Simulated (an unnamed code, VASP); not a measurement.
Al26InAs27 in VASP and in the unnamed code

```
CELL_PARAMETERS angstrom
0.00000 8.49120 8.49120
8.49120 0.00000 8.49120
8.49120 8.49120 0.00000
ATOMIC_POSITIONS crystal
In 0.00000 0.00000 0.00000
Al 0.99981 0.99981 0.33552
Al 0.99981 0.99981 0.66486
Al 0.99981 0.33552 0.99981
Al 0.99974 0.33342 0.33342
Al 0.99981 0.33552 0.66486
Al 0.99981 0.66486 0.99981
Al 0.99981 0.66486 0.33552
Al 0.00007 0.66664 0.66664
Al 0.33552 0.99981 0.99981
Al 0.33342 0.99974 0.33342
Al 0.33552 0.99981 0.66486
Al 0.33342 0.33342 0.99974
Al 0.33342 0.33342 0.33342
Al 0.33331 0.33331 0.66669
Al 0.33552 0.66486 0.99981
Al 0.33331 0.66669 0.33331
Al 0.33331 0.66669 0.66669
Al 0.66486 0.99981 0.99981
Al 0.66486 0.99981 0.33552
Al 0.66664 0.00007 0.66664
Al 0.66486 0.33552 0.99981
Al 0.66669 0.33331 0.33331
Al 0.66669 0.33331 0.66669
Al 0.66664 0.66664 0.00007
Al 0.66669 0.66669 0.33331
Al 0.66664 0.66664 0.66664
As 0.08797 0.08797 0.08797
As 0.08360 0.08360 0.41640
As 0.08797 0.08797 0.73609
As 0.08360 0.41640 0.08360
As 0.08360 0.41640 0.41640
As 0.08333 0.41670 0.74999
As 0.08797 0.73609 0.08797
As 0.08333 0.74999 0.41670
As 0.08333 0.74999 0.74999
As 0.41640 0.08360 0.08360
As 0.41640 0.08360 0.41640
As 0.41670 0.08333 0.74999
As 0.41640 0.41640 0.08360
As 0.41670 0.41670 0.41670
As 0.41670 0.41670 0.74989
As 0.41670 0.74999 0.08333
As 0.41670 0.74989 0.41670
As 0.41670 0.74999 0.74999
As 0.73609 0.08797 0.08797
As 0.74999 0.08333 0.41670
As 0.74999 0.08333 0.74999
As 0.74999 0.41670 0.08333
As 0.74989 0.41670 0.41670
As 0.74999 0.41670 0.74999
As 0.74999 0.74999 0.08333
As 0.74999 0.74999 0.41670
As 0.75000 0.75000 0.75000
```

Alike in both runs: functional PBE; k mesh 2 × 2 × 2; occupations fermi-dirac, width 0.01 eV; no spin polarisation.

The unnamed code relaxed the structure, and its values are those at the end. VASP's run is a single point on that final structure, the one shown.

```csv
,VASP,unnamed code
version,VASP 6.6.1,unnamed code
potentials or method,"VASP PAW PBE potentials, release 64 (In_d, Al, As)","plane-wave PAW, scalar-relativistic"
plane-wave cutoff (eV),520,420
valence electrons in the cell,226,496
```

|  | VASP | unnamed code | unnamed code less VASP |
| --- | --- | --- | --- |
| gap on the k mesh at the Fermi level (eV) | 1.41 | 1.42 | +0.010 |
| pressure (GPa) | 3.4 | 3.2 | -0.18 |

VASP's potentials hold 226 valence electrons a cell and the unnamed code's 496, so a difference there can come from the potentials and not from the codes. The unnamed code's warnings: stress scf threshold loose.

Run times:

|  | VASP | unnamed code |
| --- | --- | --- |
| wall time | not given | 89 s |
| run on | 1 core | 4 threads |
| processor | Intel Xeon 8259CL | Arm Neoverse V2 |
| launch command | `mpirun -np 1 vasp_std > vasp.out` | `dft run input.yaml --threads 4 --pin off --max-ram 8192MiB --backend cpu --events-out ev --progress --plain --runs-dir out` |

Each run was timed once on a host shared with other jobs, which can slow it. The unnamed code's time covers its whole relaxation, of 4 steps. The unnamed code was a development build.
